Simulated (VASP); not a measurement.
# SnSe in VASP: single point with HSE06

Aim: the single point of SnSe with HSE06.

Program: VASP 6.6.1. These are calculated values, not measurements. Logs are shortened: lines on timing, memory, paths and dates and some standing lists are left out, and cuts for length are marked.

## Step 1: The cell of the first run

The cell holds a slab with vacuum, 4 atoms: a = 4.514 Å, b = 4.078 Å, c = 28.968 Å, α = 90.00°, β = 90.00°, γ = 90.00°.

## Step 2: Single point, HSE06 (strain -2.0%)

Input file POSCAR:

```
SnSe
1.0
    4.5135943675      0.0000000000      0.0000000000
    0.0000000000      4.0779318305      0.0000000000
    0.0000000000      0.0000000000     28.9676653036
Sn Se
2 2
Direct
    0.0916655345      0.0000000000      0.3792674588
    0.5916655345      0.5000000000      0.2766362808
    0.5083344655      0.5000000000      0.3690757533
    0.0083344655      0.0000000000      0.2868279863
```

Input file INCAR.step1:

```
SYSTEM = SnSe
PREC = Accurate
ENCUT = 400
EDIFF = 1E-5
ISMEAR = 0
SIGMA = 0.01
LREAL = .False.
LASPH = .True.
NELM = 120
ALGO = Normal
ISIF = 2
LWAVE = .True.
LCHARG = .False.
LDIPOL = .True.
IDIPOL = 3
DIPOL = 0.5 0.5 0.328
GGA = PE
NBANDS = 28
GGA_COMPAT = .False.
NELMDL = -8
```

Input file INCAR.step2:

```
SYSTEM = SnSe
PREC = Accurate
ENCUT = 400
EDIFF = 1E-6
ISMEAR = 0
SIGMA = 0.01
LREAL = .False.
LASPH = .True.
NELM = 120
ALGO = Normal
ISIF = 2
LWAVE = .False.
LCHARG = .False.
LDIPOL = .True.
IDIPOL = 3
DIPOL = 0.5 0.5 0.328
GGA = PE
LHFCALC = .True.
HFSCREEN = 0.2079
PRECFOCK = Normal
ISTART = 1
NBANDS = 28
GGA_COMPAT = .False.
```

Input file KPOINTS:

```
Automatic mesh
0
Gamma
  4 4 1
  0 0 0
```

Potentials or basis: VASP PAW PBE potentials, release 64 (Sn_d, Se).

Launch:

```
cat potpaw_PBE.64/Sn_d/POTCAR potpaw_PBE.64/Se/POTCAR > POTCAR
cp INCAR.step1 INCAR
mpirun -np 1 vasp_std > vasp.out
cp INCAR.step2 INCAR
mpirun -np 1 vasp_std > vasp.out
```

OUTCAR:

```text
SYSTEM = SnSe
   PREC = Accurate
   ENCUT = 400
   EDIFF = 1E-6
   ISMEAR = 0
   LREAL = .False.
   LASPH = .True.
   NELM = 120
   ISIF = 2
   GGA = PE
   LHFCALC = .True.
   HFSCREEN = 0.2079
   PRECFOCK = Normal
   ISTART = 1

 ion  position               nearest neighbor table
   1  0.092  0.000  0.379-   4 2.70   3 2.79   3 2.79
   2  0.592  0.500  0.277-   3 2.70   4 2.79   4 2.79
   3  0.508  0.500  0.369-   2 2.70   1 2.79   1 2.79
   4  0.008  0.000  0.287-   1 2.70   2 2.79   2 2.79

  LATTYP: Found a simple orthorhombic cell.
 ALAT       =     4.0779318305
 B/A-ratio  =     1.1068341883
 C/A-ratio  =     7.1035187707

  Lattice vectors:

 A1 = (   0.0000000000,  -4.0779318305,   0.0000000000)
 A2 = (   4.5135943675,   0.0000000000,   0.0000000000)
 A3 = (   0.0000000000,   0.0000000000,  28.9676653036)

Analysis of symmetry for initial positions (statically):
=====================================================================
 Subroutine PRICEL returns:
 Original cell was already a primitive cell.

 Routine SETGRP: Setting up the symmetry group for a
 simple orthorhombic supercell.

 Subroutine GETGRP returns: Found  4 space group operations
 (whereof  2 operations were pure point group operations)
 out of a pool of  8 trial point group operations.

The static configuration has the point symmetry C_1h.
 The point group associated with its full space group is C_2v.

Analysis of symmetry for dynamics (positions and initial velocities):
=====================================================================
 Subroutine PRICEL returns:
 Original cell was already a primitive cell.

 Routine SETGRP: Setting up the symmetry group for a
 simple orthorhombic supercell.

 Subroutine GETGRP returns: Found  4 space group operations
 (whereof  2 operations were pure point group operations)
 out of a pool of  8 trial point group operations.

The dynamic configuration has the point symmetry C_1h.
 The point group associated with its full space group is C_2v.

 Subroutine INISYM returns: Found  4 space group operations
 (whereof  2 operations are pure point group operations),
 and found     1 'primitive' translations

----------------------------------------------------------------------------------------

[... 90 lines left out ...]
   PSTRESS=    0.0 pullay stress
   NELECT =      40.0000    total number of electrons
   NUPDOWN=      -1.0000    fix difference up-down
   EMIN   =  10.00;   EMAX   =-10.00  energy-range for DOS
   EFERMI =   0.00;   METHOD = LEGACY
   ISMEAR =     0;   SIGMA  =   0.01  broadening in eV -4-tet -1-fermi 0-gaus
   EFERMI_NEDOS =   21; number of points for ismear=-14 and -15
   IALGO  =     38    algorithm
   IMIX   =      1    mixing-type and parameters
     AMIX     =   0.40;   BMIX     =  1.00
     AMIX_MAG =   1.60;   BMIX_MAG =  1.00
  volume/ion in A,a.u.               =     133.30       899.52
  Fermi-wavevector in a.u.,A,eV,Ry     =   0.690456  1.304773  6.486303  0.476730
  Thomas-Fermi vector in A             =   1.771830
   LORBIT       =      0    0 simple, 1 ext, 2 COOP (PROOUT), +10 PAW based schemes
   GGA     = PE    functional components
   LHFCALC =     T    Hartree Fock is set to
   PRECFOCK=normal    Normal, Fast or Accurate (Low or Medium for compatibility)
   ENCUT4O =  -1.0   cutoff for four orbital integrals eV
   NKREDX  =     1    reduce k-point grid by
   NKREDY  =     1    reduce k-point grid by
   NKREDZ  =     1    reduce k-point grid by
   AEXX    =    0.2500 exact exchange contribution
   HFSCREEN=    0.2079 screening length (either q_TF or 0.3 A-1)
   HFSCREENC=   0.2079 screening length for correlation (either q_TF or 0.3 A-1)
   ENCUTFOCK=  -1.0 apply spherical cutoff to Coloumb kernel
   IVDW    =     0    specifies the selected vdW correction
   LEPSILON=     F    determine dielectric tensor
   LRPA    =     F    only Hartree local field effects (RPA)
 non-spin polarized calculation
 Gauss-broadening in eV      SIGMA  =   0.01
  energy-cutoff  :      400.00
  volume of cell :      533.18
 maximum number of plane-waves:      9730
 NGX is ok and might be reduce to    30
  NGX = 24; NGY = 20; NGZ =150

 number of electron      40.0000004 magnetization

 dipolmoment           0.000000      0.000000     -0.000035 electrons x Angstroem

 Free energy of the ion-electron system (eV)
  ---------------------------------------------------
  ext. energy  EPLUGINS =         0.00000000
  ---------------------------------------------------
  free energy    TOTEN  =       -19.45813681 eV

  energy without entropy =      -19.45813681  energy(sigma->0) =      -19.45813681

 E-fermi :  -2.9313     XC(G=0):  -2.0185

 val. band max:       -3.0186895585   @ k =   0.0000   0.0000   0.0000
 cond. band min:      -0.9849187760   @ k =   0.0000   0.0000   0.0000
 fundamental gap:      2.0337707825
 Fermi energy:        -2.9312658789

 k-point     1 :       0.0000    0.0000    0.0000
  band No.  band energies     occupation
      1     -26.0913      2.00000
      2     -26.0798      2.00000
      3     -26.0788      2.00000
      4     -26.0750      2.00000
      5     -26.0527      2.00000
      6     -26.0317      2.00000
[... 268 lines left out ...]
     27       4.9346      0.00000
     28       4.9346      0.00000

------------------------ aborting loop because EDIFF is reached ----------------------------------------

 vacuum level on the upper side and lower side of the slab       (xc-potential included)        -0.055        -0.055

  FORCE on cell =-STRESS in cart. coord.  units (eV):
  Direction    XX          YY          ZZ          XY          YZ          ZX
  --------------------------------------------------------------------------------------
  -------------------------------------------------------------------------------------
  Total        0.3559491      1.2317576     -0.3537408      0.0000000      0.0000000      0.0000000
  in kB        1.0696027      3.7013474     -1.0629668      0.0000000      0.0000000      0.0000000
  external PRESSURE =       1.2359944 kB  Pullay stress =       0.0000000 kB

 VOLUME and BASIS-vectors are now :
 -----------------------------------------------------------------------------
  energy-cutoff  :      400.00
  volume of cell :      533.18
      direct lattice vectors                 reciprocal lattice vectors
     4.513594367  0.000000000  0.000000000     0.221552917  0.000000000  0.000000000
     0.000000000  4.077931830  0.000000000     0.000000000  0.245222343  0.000000000
     0.000000000  0.000000000 28.967665304     0.000000000  0.000000000  0.034521249

 POSITION                                       TOTAL-FORCE (eV/Angst)
 -----------------------------------------------------------------------------------
      0.41374      0.00000     10.98649        -0.029652      0.000000     -0.078800
      2.67054      2.03897      8.01351        -0.029652      0.000000      0.078800
      2.29442      2.03897     10.69126         0.029652      0.000000     -0.027139
      0.03762      0.00000      8.30874         0.029652      0.000000      0.027139
 -----------------------------------------------------------------------------------
    total drift:                                0.000622      0.000000      0.000030

  FREE ENERGIE OF THE ION-ELECTRON SYSTEM (eV)
  ---------------------------------------------------
  free  energy   TOTEN  =       -19.4581368093 eV

  energy  without entropy=      -19.4581368093  energy(sigma->0) =      -19.45813681

 vacuum level on the upper side and lower side of the slab         1.891         1.891
```

OUTCAR.step1:

```text
SYSTEM = SnSe
   PREC = Accurate
   ENCUT = 400
   EDIFF = 1E-5
   ISMEAR = 0
   LREAL = .False.
   LASPH = .True.
[... 502 lines left out ...]
      2.29442      2.03897     10.69126         0.170418      0.000000      0.189493
      0.03762      0.00000      8.30874         0.170418      0.000000     -0.189493
 -----------------------------------------------------------------------------------
    total drift:                               -0.000037      0.000000      0.000292

  FREE ENERGIE OF THE ION-ELECTRON SYSTEM (eV)
  ---------------------------------------------------
  free  energy   TOTEN  =       -16.2263378653 eV

  energy  without entropy=      -16.2263378653  energy(sigma->0) =      -16.22633787

 vacuum level on the upper side and lower side of the slab         1.942         1.942
```

OSZICAR.step1:

```text
N       E                     dE             d eps       ncg     rms          rms(c)
DAV:   1     0.246719837254E+03    0.24672E+03   -0.15354E+04   664   0.915E+02
DAV:   2     0.131940899516E+02   -0.23353E+03   -0.22904E+03   612   0.231E+02
DAV:   3    -0.156280181663E+02   -0.28822E+02   -0.28657E+02   620   0.961E+01
[... 16 lines left out ...]
DAV:  20    -0.162262505916E+02   -0.70635E-04   -0.36160E-06   444   0.568E-03    0.215E-03
DAV:  21    -0.162262974949E+02   -0.46903E-04   -0.19043E-06   412   0.464E-03    0.918E-04
DAV:  22    -0.162263199715E+02   -0.22477E-04   -0.81926E-07   432   0.261E-03    0.836E-04
DAV:  23    -0.162263334587E+02   -0.13487E-04   -0.50779E-07   420   0.200E-03    0.510E-04
DAV:  24    -0.162263378653E+02   -0.44066E-05   -0.15011E-07   400   0.124E-03
   1 F= -.16226338E+02 E0= -.16226338E+02  d E =-.629540E-25
```

Wall time 50 min (1 thread of Intel Xeon 8259CL, shared host); peak memory 0.61 GiB.

What came out:

```yaml
Free_energy: -19.4581 eV
Largest_force: 0.084 eV/Å
Band_gap_on_the_k_mesh: 2.03 eV
```

Forces on the atoms (eV/Å):
```
Sn  -0.030  0.000 -0.079
Sn  -0.030  0.000  0.079
Se   0.030  0.000 -0.027
Se   0.030  0.000  0.027
```

Caveat: the cell differs from its parent crystal (strain -2.0%); the PAW data sets were made with another functional, which shifts forces and pressure a little; spin-orbit coupling is left out, which moves the levels of the heavy elements.
